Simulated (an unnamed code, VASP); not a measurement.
Two plane-wave programs on ZrS2

```xyz
3
Lattice="3.6914 0.0000 0.0000 -1.8457 3.1968 0.0000 0.0000 0.0000 6.0411" Properties=species:S:1:pos:R:3 pbc="T T T"
Zr    0.0000    0.0000    0.0000
S     1.8457    1.0656    4.6038
S     0.0000    2.1312    1.4372
```

Alike in both runs: task single point; functional PBEsol; k mesh 6 × 6 × 3; no spin polarisation.

```csv
,VASP,unnamed code
version,VASP 6.6.1,unnamed code
potentials or method,"VASP PAW PBE potentials, release 64 (Zr_sv, S), cutoff 500 eV","plane waves, PAW"
occupations,"gaussian, width 0.01 eV",fixed
valence electrons in the cell,24,24
```

```csv
,VASP,unnamed code,unnamed code less VASP
gap on the k mesh at the Fermi level (eV),1.06,1.06,-0.004
pressure (GPa),-2.4,-2.5,-0.04
"traceless stress, the component that is largest in VASP (GPa)",1.10,1.08,-0.019
```

VASP's potentials were made for PBE, not for PBEsol.
